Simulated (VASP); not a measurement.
# CdTeH2 in VASP: notebook

Runs on CdTeH2. Level: PBE+D3(BJ). Tasks: single point.

Everything below comes from runs of VASP 6.6.1. Logs are shortened: lines on timing, memory, paths and dates and some standing lists are left out, and cuts for length are marked.

## (1) The cell of the first run

The cell holds a slab with vacuum, 4 atoms: a = 4.680 Å, b = 4.680 Å, c = 18.530 Å, α = 90.00°, β = 90.00°, γ = 120.00°.

## (2) Single point, PBE+D3(BJ)

INCAR reads:

```
SYSTEM = CdTeH2
  PREC = Accurate
  ENCUT = 400
  EDIFF = 1E-6
  ISMEAR = 0
  SIGMA = 0.05
  LREAL = .FALSE.
  LASPH = .TRUE.
  NELM = 120
  ALGO = Normal
  ISIF = 2
  LWAVE = .FALSE.
  LCHARG = .FALSE.
  LDIPOL = .TRUE.
  IDIPOL = 3
  DIPOL = 0.5 0.5 0.258
  GGA = PE
  IVDW = 12
  NBANDS = 18
  GGA_COMPAT = .FALSE.
  NELMDL = -8
```

KPOINTS reads:

```
Automatic mesh
0
G
  6 6 1
  0 0 0
```

POSCAR reads:

```
CdTeH2
1.0
    4.6795477151      0.0000000000      0.0000000000
   -2.3397738575      4.0526071995      0.0000000000
    0.0000000000      0.0000000000     18.5299487853
Cd Te H
1 1 2
Direct
    0.3333333333      0.6666666667      0.2444663414
    0.6666666667      0.3333333333      0.2158667596
   -0.1140623745      0.1140623745      0.2860206926
    0.1140623745     -0.1140623745      0.2860206926
```

Potentials or basis: VASP PAW PBE potentials, release 64 (Cd, Te, H).

The run is started by

```sh
cat potpaw_PBE.64/Cd/POTCAR potpaw_PBE.64/Te/POTCAR potpaw_PBE.64/H/POTCAR > POTCAR
mpirun -np 1 vasp_std > vasp.out
```

OUTCAR:

```text
SYSTEM = CdTeH2
   PREC = Accurate
   ENCUT = 400
   EDIFF = 1E-6
   ISMEAR = 0
   LREAL = .FALSE.
   LASPH = .TRUE.
   NELM = 120
   ISIF = 2
   GGA = PE
   IVDW = 12
   NELMDL = -8
 IVDW          = 12

 ion  position               nearest neighbor table
   1  0.333  0.667  0.244-   4 1.94   2 2.75   2 2.75   2 2.75
   2  0.667  0.333  0.216-   3 2.20   1 2.75   1 2.75   1 2.75
   3  0.886  0.114  0.286-   2 2.20
   4  0.114  0.886  0.286-   1 1.94

  LATTYP: Found a hexagonal cell.
 ALAT       =     4.6795477151
 C/A-ratio  =     3.9597734468

  Lattice vectors:

 A1 = (   4.6795477151,   0.0000000000,   0.0000000000)
 A2 = (  -2.3397738575,   4.0526071995,   0.0000000000)
 A3 = (   0.0000000000,   0.0000000000,  18.5299487853)

Analysis of symmetry for initial positions (statically):
=====================================================================
 Subroutine PRICEL returns:
 Original cell was already a primitive cell.

 Routine SETGRP: Setting up the symmetry group for a
 hexagonal supercell.

 Subroutine GETGRP returns: Found  2 space group operations
 (whereof  2 operations were pure point group operations)
 out of a pool of 24 trial point group operations.

The static configuration has the point symmetry C_1h.

Analysis of symmetry for dynamics (positions and initial velocities):
=====================================================================
 Subroutine PRICEL returns:
 Original cell was already a primitive cell.

 Routine SETGRP: Setting up the symmetry group for a
 hexagonal supercell.

 Subroutine GETGRP returns: Found  2 space group operations
 (whereof  2 operations were pure point group operations)
 out of a pool of 24 trial point group operations.

The dynamic configuration has the point symmetry C_1h.

 Subroutine INISYM returns: Found  2 space group operations
 (whereof  2 operations are pure point group operations),
 and found     1 'primitive' translations

----------------------------------------------------------------------------------------

                                     Primitive cell

  volume of cell :     351.4088

  direct lattice vectors                    reciprocal lattice vectors
     4.679547715  0.000000000  0.000000000     0.213695866  0.123377366  0.000000000
    -2.339773857  4.052607199  0.000000000     0.000000000  0.246754731  0.000000000
     0.000000000  0.000000000 18.529948785     0.000000000  0.000000000  0.053966690
[... 82 lines left out ...]
   ISIF   =      2    stress and relaxation
   ISYM   =      2    0-nonsym 1-usesym 2-fastsym
   POTIM  = 0.5000    time-step for ionic-motion
   TEBEG  =    0.0;   TEEND  =   0.0 temperature during run
   PSTRESS=    0.0 pullay stress
   NELECT =      20.0000    total number of electrons
   NUPDOWN=      -1.0000    fix difference up-down
   EMIN   =  10.00;   EMAX   =-10.00  energy-range for DOS
   EFERMI =   0.00;   METHOD = LEGACY
   ISMEAR =     0;   SIGMA  =   0.05  broadening in eV -4-tet -1-fermi 0-gaus
   EFERMI_NEDOS =   21; number of points for ismear=-14 and -15
   IALGO  =     38    algorithm
   IMIX   =      4    mixing-type and parameters
     AMIX     =   0.40;   BMIX     =  1.00
     AMIX_MAG =   1.60;   BMIX_MAG =  1.00
  volume/ion in A,a.u.               =      87.85       592.86
  Fermi-wavevector in a.u.,A,eV,Ry     =   0.629720  1.189998  5.395348  0.396547
  Thomas-Fermi vector in A             =   1.692106
   LORBIT       =      0    0 simple, 1 ext, 2 COOP (PROOUT), +10 PAW based schemes
   GGA     = PE    functional components
   LHFCALC =     F    Hartree Fock is set to
   AEXX    =    0.0000 exact exchange contribution
   IVDW    =    12    specifies the selected vdW correction
   LEPSILON=     F    determine dielectric tensor
   LRPA    =     F    only Hartree local field effects (RPA)
 non-spin polarized calculation
 Gauss-broadening in eV      SIGMA  =   0.05
  energy-cutoff  :      400.00
  volume of cell :      351.41
 maximum number of plane-waves:      6399
 NGX is ok and might be reduce to    32
   NGX = 15   NGY = 15   NGZ = 61

 number of electron      20.0000009 magnetization

 dipolmoment           0.000000      0.000000      0.020977 electrons x Angstroem

 Free energy of the ion-electron system (eV)
  ---------------------------------------------------
  ext. energy  EPLUGINS =         0.00000000
  ---------------------------------------------------
  free energy    TOTEN  =        -7.79396389 eV

  energy without entropy =       -7.79239666  energy(sigma->0) =       -7.79318027

 E-fermi :  -2.7587     XC(G=0):  -2.4697

 val. band max:       -2.7586700864   @ k =   0.1667   0.1667   0.0000
 cond. band min:      -2.5137453696   @ k =  -0.1667   0.1667   0.0000
 fundamental gap:      0.2449247168
 Fermi energy:        -2.7586699155

 k-point     1 :       0.0000    0.0000    0.0000
  band No.  band energies     occupation
      1     -15.0114      2.00000
      2     -12.3048      2.00000
      3     -12.1257      2.00000
      4     -11.8294      2.00000
      5     -11.8201      2.00000
      6     -11.6470      2.00000
[... 250 lines left out ...]
      5     -11.8340      2.00000
      6     -11.4803      2.00000
[... 10 lines left out ...]
     17       3.8278      0.00000
     18       4.1168      0.00000

------------------------ aborting loop because EDIFF is reached ----------------------------------------

 vacuum level on the upper side and lower side of the slab       (xc-potential included)        -0.036        -0.229

 Edisp (eV)   -0.45851

 E8    (eV) :    -0.1972

  FORCE on cell =-STRESS in cart. coord.  units (eV):
  Direction    XX          YY          ZZ          XY          YZ          ZX
  --------------------------------------------------------------------------------------
  -------------------------------------------------------------------------------------
  Total      -1.08300     2.66535     0.07323     3.24617     0.38353    -0.66430
  in kB      -4.93771    12.15213     0.33390    14.80024     1.74865    -3.02875
  external pressure =        2.52 kB  Pullay stress =        0.00 kB

 VOLUME and BASIS-vectors are now :
 -----------------------------------------------------------------------------
  energy-cutoff  :      400.00
  volume of cell :      351.41
      direct lattice vectors                 reciprocal lattice vectors
     4.679547715  0.000000000  0.000000000     0.213695866  0.123377366  0.000000000
    -2.339773857  4.052607199  0.000000000     0.000000000  0.246754731  0.000000000
     0.000000000  0.000000000 18.529948785     0.000000000  0.000000000  0.053966690

 POSITION                                       TOTAL-FORCE (eV/Angst)
 -----------------------------------------------------------------------------------
     -0.00000      2.70174      4.52995        -0.042803      0.024712      0.065655
      2.33977      1.35087      4.00000         0.538001     -0.310615     -0.268424
      3.87891      0.46225      5.29995         0.512331     -0.295794     -0.166439
     -1.53913      3.59036      5.29995        -1.007529      0.581697      0.369207
 -----------------------------------------------------------------------------------
    total drift:                                0.000001     -0.000001     -0.000799

  FREE ENERGIE OF THE ION-ELECTRON SYSTEM (eV)
  ---------------------------------------------------
  free  energy   TOTEN  =        -8.2524724624 eV

  energy  without entropy=       -8.2509052337  energy(sigma->0) =       -8.25168885

 vacuum level on the upper side and lower side of the slab         1.549         1.348
```

OSZICAR:

```text
N       E                     dE             d eps       ncg     rms          rms(c)
DAV:   1     0.128454294033E+03    0.12845E+03   -0.54513E+03   468   0.622E+02
DAV:   2     0.186777085164E+01   -0.12659E+03   -0.12233E+03   564   0.166E+02
DAV:   3    -0.826573713780E+01   -0.10134E+02   -0.10090E+02   540   0.603E+01
[... 17 lines left out ...]
DAV:  21    -0.779395521505E+01   -0.30411E-05   -0.21077E-07   460   0.133E-03    0.581E-04
DAV:  22    -0.779396044694E+01   -0.52319E-05   -0.18861E-07   432   0.114E-03    0.784E-04
DAV:  23    -0.779396197575E+01   -0.15288E-05   -0.23839E-08   442   0.463E-04    0.321E-04
DAV:  24    -0.779396335613E+01   -0.13804E-05   -0.32045E-08   388   0.471E-04    0.282E-04
DAV:  25    -0.779396388708E+01   -0.53096E-06   -0.71079E-09   416   0.298E-04
   1 F= -.82524725E+01 E0= -.82516888E+01  d E =-.156723E-02
```

Run time: 1.7 min. Hardware: 1 thread of Intel Xeon 6975P-C (Granite Rapids), shared host; peak memory 0.37 GiB.

What came out:

```yaml
Free_energy: -8.2525 eV
Largest_force: 1.221 eV/Å
Band_gap_on_the_k_mesh: zero (bands 10 and 11 overlap by 0.16 eV)
Dispersion_energy_per_atom: -0.115 eV
```

Forces in eV/Å, atoms in the order of the input:
```
Cd  -0.043  0.025  0.066
Te   0.538 -0.311 -0.268
H    0.512 -0.296 -0.166
H   -1.008  0.582  0.369
```

Levels at points of the mesh, in eV from the Fermi level:
```tsv
k point	band 8	band 9	band 10	band 11	band 12	band 13
(0.00, 0.00, 0.00)	-1.89	-1.62	-1.25	-0.16	1.63	3.37
(0.50, 0.00, 0.00)	-4.04	-2.55	-1.11	0.62	2.67	4.04
(0.50, 0.50, 0.00)	-3.25	-2.74	-2.19	0.44	3.62	4.55
```

Caveat: spin-orbit coupling is left out, which moves the levels of the heavy elements.

## (3) Single point, PBE+D3(BJ)

INCAR reads:

```
ALGO = Normal
DIPOL = 0.5 0.5 0.275
EDIFF = 1E-6
ENCUT = 400
GGA = PE
GGA_COMPAT = F
IDIPOL = 3
ISIF = 2
ISMEAR = 0
IVDW = 12
LASPH = T
LCHARG = T
LDIPOL = T
LELF = T
LREAL = F
LVACPOTAV = T
LVHAR = T
LWAVE = F
NBANDS = 18
NELM = 120
NELMDL = -8
PREC = Accurate
SIGMA = 0.05
```

KPOINTS reads:

```
k-points
0
Gamma
  6 6 1
```

Changes to POSCAR since step 2:

```diff
@@ -10,3 +10,3 @@
     0.6666666667      0.3333333333      0.2158667596
-   -0.1140623745      0.1140623745      0.2860206926
-    0.1140623745     -0.1140623745      0.2860206926
+   -0.1140623745      0.1140623745      0.3205593741
+    0.1140623745     -0.1140623745      0.3205593741
```

Potentials or basis: VASP PAW PBE potentials, release 64 (Cd, Te, H).

The run is started by

```sh
cat potpaw_PBE.64/Cd/POTCAR potpaw_PBE.64/Te/POTCAR potpaw_PBE.64/H/POTCAR > POTCAR
mpirun -np 1 vasp_std > vasp.out
```

Wall time 99 s (1 thread of Intel Xeon 6975P-C (Granite Rapids), shared host); peak memory 0.37 GiB.

Results (log left out):

* Free energy: -8.1174 eV
* Largest force: 1.655 eV/Å
* Band gap on the k mesh: 0.84 eV (least direct gap 1.11 eV)
* Dispersion energy per atom: -0.120 eV

Forces in eV/Å, atoms in the order of the input:
```
Cd  -0.185  0.107  0.547
Te   0.375 -0.217 -0.018
H    1.240 -0.716 -0.419
H   -1.430  0.826 -0.110
```

Levels at points of the mesh, in eV from the valence-band top:
```csv
k point,band 6,band 7,band 8,band 9,band 10,band 11,band 12,band 13,band 14,band 15
"(0.00, 0.00, 0.00)",-8.08,-3.81,-0.75,-0.68,-0.15,0.96,1.51,4.58,4.65,5.19
"(0.50, 0.00, 0.00)",-7.91,-4.76,-2.38,-1.82,-0.79,1.25,2.65,4.46,6.17,6.40
"(0.50, 0.50, 0.00)",-7.95,-4.63,-2.09,-1.76,-1.46,0.84,3.31,4.80,6.31,6.77
```

Caveat: spin-orbit coupling is left out, which moves the levels of the heavy elements.

## (4) Single point, PBE+D3(BJ)

INCAR reads:

```
SYSTEM = CdTeH2
PREC = Accurate
ENCUT = 400
EDIFF = 1E-6
ISMEAR = 0
SIGMA = 0.05
LREAL = .FALSE.
LASPH = .TRUE.
NELM = 120
ALGO = Normal
ISIF = 2
LWAVE = .FALSE.
LCHARG = .TRUE.
LDIPOL = .TRUE.
IDIPOL = 3
DIPOL = 0.5 0.5 0.258
GGA = PE
IVDW = 12
LELF = .TRUE.
LVHAR = .TRUE.
LVACPOTAV = .TRUE.
NBANDS = 18
GGA_COMPAT = .FALSE.
NELMDL = -8
```

KPOINTS reads:

```
Automatic mesh
0
G
  6 6 1
  0 0 0
```

Changes to POSCAR since step 3:

```diff
@@ -10,3 +10,3 @@
     0.6666666667      0.3333333333      0.2158667596
-   -0.1140623745      0.1140623745      0.3205593741
-    0.1140623745     -0.1140623745      0.3205593741
+   -0.1634750094      0.1634750094      0.2860206926
+    0.1634750094     -0.1634750094      0.2860206926
```

The run is started by

```sh
cat potpaw_PBE.64/Cd/POTCAR potpaw_PBE.64/Te/POTCAR potpaw_PBE.64/H/POTCAR > POTCAR
mpirun -np 1 vasp_std > vasp.out
```

Run time: 2 min. Hardware: 1 thread of Intel Xeon 6975P-C (Granite Rapids), shared host; peak memory 0.38 GiB.

The run converged. Its results:

```
Free energy                : -8.0553 eV
Largest force              : 2.970 eV/Å
Band gap on the k mesh     : 0.13 eV (least direct gap 0.71 eV)
Dispersion energy per atom : -0.107 eV
```

Forces in eV/Å, atoms in the order of the input:
```
Cd   1.978 -1.142 -0.716
Te   0.916 -0.529 -0.788
H   -1.138  0.657 -0.666
H   -1.756  1.014  2.170
```

Levels at points of the mesh, in eV from the valence-band top:
```tsv
k point	band 8	band 9	band 10	band 11	band 12	band 13
(0.00, 0.00, 0.00)	-2.39	-1.95	-1.78	0.13	2.14	3.48
(0.50, 0.00, 0.00)	-5.03	-2.67	-0.41	0.51	2.70	4.31
(0.50, 0.50, 0.00)	-3.27	-2.88	-2.48	0.42	3.95	4.41
```

Caveat: spin-orbit coupling is left out, which moves the levels of the heavy elements.

## (5) Single point, PBE+D3(BJ)

INCAR reads:

```
PREC = Accurate
ENCUT = 400
EDIFF = 1E-6
ISMEAR = 0
SIGMA = 0.05
LREAL = F
LASPH = T
NELM = 120
ALGO = Normal
ISIF = 2
LWAVE = F
LCHARG = F
LDIPOL = T
IDIPOL = 3
DIPOL = 0.5 0.5 0.275
GGA = PE
IVDW = 12
NBANDS = 18
GGA_COMPAT = F
NELMDL = -8
```

KPOINTS reads:

```
Automatic mesh
0
Gamma
  6 6 1
```

Changes to POSCAR since step 4:

```diff
@@ -10,3 +10,3 @@
     0.6666666667      0.3333333333      0.2158667596
-   -0.1634750094      0.1634750094      0.2860206926
-    0.1634750094     -0.1634750094      0.2860206926
+   -0.1634750094      0.1634750094      0.3205593741
+    0.1634750094     -0.1634750094      0.3205593741
```

The run is started by

```sh
cat potpaw_PBE.64/Cd/POTCAR potpaw_PBE.64/Te/POTCAR potpaw_PBE.64/H/POTCAR > POTCAR
mpirun -np 1 vasp_std > vasp.out
```

Run time: 2 min. Hardware: 1 thread of Intel Xeon 6975P-C (Granite Rapids), shared host; peak memory 0.38 GiB.

Results (log left out):

| Property | Result |
| --- | --- |
| Free energy | -7.7528 eV |
| Largest force | 1.551 eV/Å |
| Band gap on the k mesh | 0.07 eV (least direct gap 0.44 eV) |
| Dispersion energy per atom | -0.112 eV |

Forces in eV/Å, atoms in the order of the input:
```
Cd  -0.301  0.174  1.156
Te   0.720 -0.416  0.481
H   -0.568  0.328 -1.406
H    0.149 -0.086 -0.231
```

Levels at points of the mesh, in eV from the valence-band top:
| k point | band 7 | band 8 | band 9 | band 10 | band 11 | band 12 | band 13 | band 14 |
| --- | --- | --- | --- | --- | --- | --- | --- | --- |
| (0.00, 0.00, 0.00) | -4.27 | -1.41 | -1.23 | -0.69 | 0.34 | 1.39 | 3.83 | 4.20 |
| (0.50, 0.00, 0.00) | -5.20 | -3.37 | -2.18 | -0.71 | 0.63 | 2.08 | 4.48 | 5.70 |
| (0.50, 0.50, 0.00) | -5.22 | -2.81 | -2.30 | -1.18 | 0.07 | 3.20 | 4.07 | 5.57 |

Caveat: spin-orbit coupling is left out, which moves the levels of the heavy elements.

## (6) Overview

| cell | gap on the mesh (eV) | largest force (eV/Å) |
| --- | --- | --- |
| as given, atomic positions A | none | 1.22 |
| as given, atomic positions B | 0.84 | 1.66 |
| as given, atomic positions C | 0.13 | 2.97 |
| as given, atomic positions D | 0.07 | 1.55 |

Alike in all rows: task single point; level PBE+D3(BJ); potentials or basis VASP PAW PBE potentials, release 64 (Cd, Te, H); no spin polarisation; k mesh 6 × 6 × 1; cutoff (eV) 400; smearing gaussian 0.05 eV.

Caveats: spin-orbit coupling is left out, which moves the levels of the heavy elements.

Absolute energies hang on the potentials; compare differences alone.
